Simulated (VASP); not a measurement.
# Ca2ScGaC6N6 (Fm-3m) in VASP: notebook

The runs below take Ca2ScGaC6N6 through relaxation of cell and atoms, single point, with PBE.

Everything below comes from runs of VASP 6.6.1. Logs are shortened: lines on timing, memory, paths and dates and some standing lists are left out, and cuts for length are marked.

## 1. The cell of the first run

The structure is cubic, space group Fm-3m (No. 225). Conventional cell: a = 10.372 Å, b = 10.372 Å, c = 10.372 Å, α = 90.00°, β = 90.00°, γ = 90.00°. Ca (site symmetry -43m) has 12 N at 3.70 Å and 12 C at 3.73 Å and 4 Sc at 4.49 Å and 4 Ga at 4.49 Å within 4.9 Å. Within 2.8 Å of Sc (site symmetry m-3m) lie 6 N at 2.12 Å. Ga (site symmetry m-3m) has 6 C at 1.90 Å within 2.5 Å. Within 1.6 Å of C (site symmetry 4mm) lie 1 N at 1.17 Å. N (site symmetry 4mm) has 1 C at 1.17 Å within 1.6 Å.

## 2. Relaxation of cell and atoms, PBE

The input, INCAR:

```
SYSTEM = Ca2ScGaC6N6
PREC     = Accurate       ! precision mode
ENCUT    = 600            ! plane-wave cutoff, eV
EDIFF    = 1E-7           ! SCF threshold, eV
ISMEAR   = 0              ! smearing method
SIGMA    = 0.1            ! smearing width, eV
LREAL    = Auto         
LASPH    = .True.         ! aspherical terms in the spheres
NELM     = 80             ! most SCF steps
ALGO     = Normal         ! electronic algorithm
ISIF     = 3              ! what is computed and relaxed
LWAVE    = .False.        ! write WAVECAR
LCHARG   = .False.        ! write CHGCAR
GGA      = PE             ! functional
IBRION   = 2              ! ionic algorithm
NSW      = 90             ! ionic steps
EDIFFG   = -0.04          ! ionic threshold
```

The input, KPOINTS:

```
Automatic mesh
0
Gamma
  4 4 4
  0 0 0
```

The input, POSCAR:

```
Ca2ScGaC6N6
1.0
    0.0000000000      5.1860000000      5.1860000000
    5.1860000000      0.0000000000      5.1860000000
    5.1860000000      5.1860000000      0.0000000000
Ca Sc Ga C N
2 1 1 6 6
Direct
    0.2500000000      0.2500000000      0.2500000000
    0.7500000000      0.7500000000      0.7500000000
    0.5000000000      0.5000000000      0.5000000000
    0.0000000000      0.0000000000      0.0000000000
    0.8172001500      0.1827998500      0.1827998500
    0.1827998500      0.8172001500      0.1827998500
    0.1827998500      0.1827998500      0.8172001500
    0.1827998500      0.8172001500      0.8172001500
    0.8172001500      0.1827998500      0.8172001500
    0.8172001500      0.8172001500      0.1827998500
    0.7043964500      0.2956035500      0.2956035500
    0.2956035500      0.7043964500      0.2956035500
    0.2956035500      0.2956035500      0.7043964500
    0.2956035500      0.7043964500      0.7043964500
    0.7043964500      0.2956035500      0.7043964500
    0.7043964500      0.7043964500      0.2956035500
```

Potentials or basis: VASP PAW PBE potentials, release 64 (Ca_sv, Sc_sv, Ga_d, C, N).

Started as:

```
> cat potpaw_PBE.64/Ca_sv/POTCAR potpaw_PBE.64/Sc_sv/POTCAR potpaw_PBE.64/Ga_d/POTCAR potpaw_PBE.64/C/POTCAR potpaw_PBE.64/N/POTCAR > POTCAR
> mpirun -np 1 vasp_std > vasp.out
```

OUTCAR:

```text
SYSTEM = Ca2ScGaC6N6
   PREC = Accurate
   ENCUT = 600
   EDIFF = 1E-7
   ISMEAR = 0
   LREAL = Auto
   LASPH = .True.
   NELM = 80
   ISIF = 3
   GGA = PE
   IBRION = 2
   NSW = 90
   EDIFFG = -0.04

 ion  position               nearest neighbor table
   1  0.250  0.250  0.250-
   2  0.750  0.750  0.750-
   3  0.500  0.500  0.500-  11 2.12  12 2.12  13 2.12  14 2.12  15 2.12  16 2.12
   4  0.000  0.000  0.000-   5 1.90   6 1.90   7 1.90   8 1.90   9 1.90  10 1.90
   5  0.817  0.183  0.183-  11 1.17   4 1.90
   6  0.183  0.817  0.183-  12 1.17   4 1.90
   7  0.183  0.183  0.817-  13 1.17   4 1.90
   8  0.183  0.817  0.817-  14 1.17   4 1.90
   9  0.817  0.183  0.817-  15 1.17   4 1.90
  10  0.817  0.817  0.183-  16 1.17   4 1.90
  11  0.704  0.296  0.296-   5 1.17   3 2.12
  12  0.296  0.704  0.296-   6 1.17   3 2.12
  13  0.296  0.296  0.704-   7 1.17   3 2.12
  14  0.296  0.704  0.704-   8 1.17   3 2.12
  15  0.704  0.296  0.704-   9 1.17   3 2.12
  16  0.704  0.704  0.296-  10 1.17   3 2.12

  LATTYP: Found a face centered cubic cell.
 ALAT       =    10.3720000000

  Lattice vectors:

 A1 = (   0.0000000000,   5.1860000000,   5.1860000000)
 A2 = (   5.1860000000,   0.0000000000,   5.1860000000)
 A3 = (   5.1860000000,   5.1860000000,   0.0000000000)

Analysis of symmetry for initial positions (statically):
=====================================================================
 Subroutine PRICEL returns:
 Original cell was already a primitive cell.

 Routine SETGRP: Setting up the symmetry group for a
 face centered cubic supercell.

 Subroutine GETGRP returns: Found 48 space group operations
 (whereof 48 operations were pure point group operations)
 out of a pool of 48 trial point group operations.

The static configuration has the point symmetry O_h .

Analysis of symmetry for dynamics (positions and initial velocities):
=====================================================================
 Subroutine PRICEL returns:
 Original cell was already a primitive cell.

 Routine SETGRP: Setting up the symmetry group for a
 face centered cubic supercell.

 Subroutine GETGRP returns: Found 48 space group operations
 (whereof 48 operations were pure point group operations)
 out of a pool of 48 trial point group operations.

The dynamic configuration has the point symmetry O_h .

 Subroutine INISYM returns: Found 48 space group operations
 (whereof 48 operations are pure point group operations),
 and found     1 'primitive' translations

----------------------------------------------------------------------------------------

                                     Primitive cell

  volume of cell :     278.9507

  direct lattice vectors                    reciprocal lattice vectors
     0.000000000  5.186000000  5.186000000    -0.096413421  0.096413421  0.096413421
     5.186000000  0.000000000  5.186000000     0.096413421 -0.096413421  0.096413421
     5.186000000  5.186000000  0.000000000     0.096413421  0.096413421 -0.096413421

  length of vectors
     7.334111534  7.334111534  7.334111534     0.166992943  0.166992943  0.166992943

  position of ions in fractional coordinates (direct lattice)
     0.250000000  0.250000000  0.250000000
     0.750000000  0.750000000  0.750000000
     0.500000000  0.500000000  0.500000000
     0.000000000  0.000000000  0.000000000
     0.817200150  0.182799850  0.182799850
     0.182799850  0.817200150  0.182799850
[... 8 lines left out ...]
     0.704396450  0.295603550  0.704396450
     0.704396450  0.704396450  0.295603550

  ion indices of the primitive-cell ions
   primitive index   ion index
                 1           1
                 2           2
                 3           3
                 4           4
                 5           5
                 6           6
[... 8 lines left out ...]
                15          15
                16          16

----------------------------------------------------------------------------------------

 KPOINTS: Automatic mesh

Automatic generation of k-mesh.
 Grid dimensions read from file:
[... 45 lines left out ...]
   EFERMI_NEDOS =   21; number of points for ismear=-14 and -15
   IALGO  =     38    algorithm
   IMIX   =      4    mixing-type and parameters
     AMIX     =   0.40;   BMIX     =  1.00
     AMIX_MAG =   1.60;   BMIX_MAG =  1.00
  volume/ion in A,a.u.               =      17.43       117.65
  Fermi-wavevector in a.u.,A,eV,Ry     =   1.155157  2.182930 18.155447  1.334388
  Thomas-Fermi vector in A             =   2.291788
   LORBIT       =      0    0 simple, 1 ext, 2 COOP (PROOUT), +10 PAW based schemes
   GGA     = PE    functional components
   LHFCALC =     F    Hartree Fock is set to
   AEXX    =    0.0000 exact exchange contribution
   IVDW    =     0    specifies the selected vdW correction
   LEPSILON=     F    determine dielectric tensor
   LRPA    =     F    only Hartree local field effects (RPA)
 conjugate gradient relaxation of ions
 non-spin polarized calculation
 Gauss-broadening in eV      SIGMA  =   0.10
  energy-cutoff  :      600.00
  volume of cell :      278.95
 maximum number of plane-waves:      9377
 NGX is ok and might be reduce to    60

--------------------------------------- Ionic step        1  -------------------------------------------

 number of electron      97.9999987 magnetization

 Free energy of the ion-electron system (eV)
  ---------------------------------------------------
  ext. energy  EPLUGINS =         0.00000000
  ---------------------------------------------------
  free energy    TOTEN  =      -111.69308438 eV

  energy without entropy =     -111.64528063  energy(sigma->0) =     -111.66918251

------------------------ aborting loop because EDIFF is reached ----------------------------------------

  FORCE on cell =-STRESS in cart. coord.  units (eV):
  Direction    XX          YY          ZZ          XY          YZ          ZX
  --------------------------------------------------------------------------------------
  -------------------------------------------------------------------------------------
  Total       22.3385045     22.3385045     22.3385045     -0.0000000      0.0000000     -0.0000000
  in kB      128.3030985    128.3030985    128.3030985     -0.0000000      0.0000000     -0.0000000
  external PRESSURE =     128.3030985 kB  Pullay stress =       0.0000000 kB
[... 131 lines left out ...]
  FREE ENERGIE OF THE ION-ELECTRON SYSTEM (eV)
  ---------------------------------------------------
  free  energy   TOTEN  =      -113.0822316206 eV

  energy  without entropy=     -113.0280894573  energy(sigma->0) =     -113.05516054

[... ionic steps 4 to 18 ...]

--------------------------------------- Ionic step       19  -------------------------------------------

 number of electron      98.0000000 magnetization

------------------------ aborting loop because EDIFF is reached ----------------------------------------

  FORCE on cell =-STRESS in cart. coord.  units (eV):
  Direction    XX          YY          ZZ          XY          YZ          ZX
  --------------------------------------------------------------------------------------
  -------------------------------------------------------------------------------------
  Total        0.0203326      0.0203326      0.0203326      0.0000000     -0.0000000      0.0000000
  in kB        0.0981721      0.0981721      0.0981721      0.0000000     -0.0000000      0.0000000
  external PRESSURE =       0.0981721 kB  Pullay stress =       0.0000000 kB
[... 85 lines left out ...]
  energy  without entropy=     -114.0443007124  energy(sigma->0) =     -114.06435646

--------------------------------------- Ionic step       21  -------------------------------------------

 number of electron      98.0000001 magnetization

 Free energy of the ion-electron system (eV)
  ---------------------------------------------------
  ext. energy  EPLUGINS =         0.00000000
  ---------------------------------------------------
  free energy    TOTEN  =      -114.08469879 eV

  energy without entropy =     -114.04462809  energy(sigma->0) =     -114.06466344

 E-fermi :   2.3853     XC(G=0):  -7.8457

 val. band max:        2.3793953108   @ k =  -0.2500   0.5000   0.2500
 cond. band min:       2.4074679049   @ k =  -0.2500   0.2500   0.0000
 fundamental gap:      0.0280725940
 Fermi energy:         2.3852512423

 k-point     1 :       0.0000    0.0000    0.0000
  band No.  band energies     occupation
      1     -47.5889      2.00000
      2     -42.0274      2.00000
      3     -42.0274      2.00000
      4     -26.2967      2.00000
      5     -26.2967      2.00000
      6     -26.2967      2.00000
[... 520 lines left out ...]
  FREE ENERGIE OF THE ION-ELECTRON SYSTEM (eV)
  ---------------------------------------------------
  free  energy   TOTEN  =      -114.0846987880 eV

  energy  without entropy=     -114.0446280924  energy(sigma->0) =     -114.06466344

 reached required accuracy - stopping structural energy minimisation
```

Run time: 47 min. Hardware: 1 thread of Intel Xeon 6975P-C (Granite Rapids), shared host; peak memory 0.64 GiB.

Results:

- Free energy: -114.0847 eV
- Relaxed volume: 20.74 Å³/atom
- Relaxed cell: a = 7.771 Å, b = 7.771 Å, c = 7.771 Å, α = 60.00°, β = 60.00°, γ = 60.00°
- Space group after relaxing (to 0.1 Å): Fm-3m (No. 225)
- Energy gained by relaxing: 149.5 meV/atom
- Ionic steps: 21
- Pressure after relaxing: 0.0 GPa
- Largest force after relaxing: 0.034 eV/Å
- Band gap on the k mesh: zero (bands 49 and 50 overlap by 0.36 eV)

Forces in eV/Å, atoms in the order of the input:
```
Ca   0.000  0.000  0.000
Ca   0.000  0.000  0.000
Sc   0.000  0.000  0.000
Ga   0.000  0.000  0.000
C   -0.033  0.000  0.000
C    0.000 -0.033  0.000
C    0.000  0.000 -0.033
C    0.033  0.000  0.000
C    0.000  0.033  0.000
C    0.000  0.000  0.033
N   -0.034  0.000  0.000
N    0.000 -0.034  0.000
N    0.000  0.000 -0.034
N    0.034  0.000  0.000
N    0.000  0.034  0.000
N    0.000  0.000  0.034
```

Step by step:
```csv
step,energy change (eV),largest force (eV/Å),pressure (GPa),volume (Å³)
1,0.0000,1.8180,12.83,278.95
2,-0.2446,6.8780,-8.16,339.20
3,-1.3891,4.5831,-0.16,308.11
4,-2.3461,1.0869,1.05,330.85
5,-2.3537,0.6950,0.86,329.03
6,-2.3769,0.2004,-0.27,333.32
7,-2.3772,0.2573,-0.40,333.85
8,-2.3815,0.1603,-0.30,334.54
9,-2.3824,0.2725,-0.23,335.09
10,-2.3854,0.1042,-0.41,335.41
11,-2.3860,0.0718,-0.52,335.63
12,-2.3879,0.0506,-0.38,335.15
13,-2.3888,0.1603,-0.17,334.48
14,-2.3901,0.0606,-0.22,333.93
15,-2.3902,0.0568,-0.24,333.66
16,-2.3906,0.0414,-0.17,333.28
17,-2.3909,0.1151,0.02,332.37
18,-2.3912,0.0720,0.01,332.06
19,-2.3912,0.0444,0.01,331.83
20,-2.3913,0.0417,0.01,331.83
21,-2.3916,0.0338,0.01,331.81
```

Final structure:
```
CELL_PARAMETERS angstrom
0.00000 5.49481 5.49481
5.49481 0.00000 5.49481
5.49481 5.49481 0.00000
ATOMIC_POSITIONS crystal
Ca 0.25000 0.25000 0.25000
Ca 0.75000 0.75000 0.75000
Sc 0.50000 0.50000 0.50000
Ga 0.00000 0.00000 0.00000
C 0.80556 0.19444 0.19444
C 0.19444 0.80556 0.19444
C 0.19444 0.19444 0.80556
C 0.19444 0.80556 0.80556
C 0.80556 0.19444 0.80556
C 0.80556 0.80556 0.19444
N 0.69780 0.30220 0.30220
N 0.30220 0.69780 0.30220
N 0.30220 0.30220 0.69780
N 0.30220 0.69780 0.69780
N 0.69780 0.30220 0.69780
N 0.69780 0.69780 0.30220
```

Caveat: the volume moved by over 15 % at a fixed basis, so the end points are rough.

(Part 1 of 2 ends here.)

The gap in the log of VASP goes by the Fermi energy; the results here count the filled bands.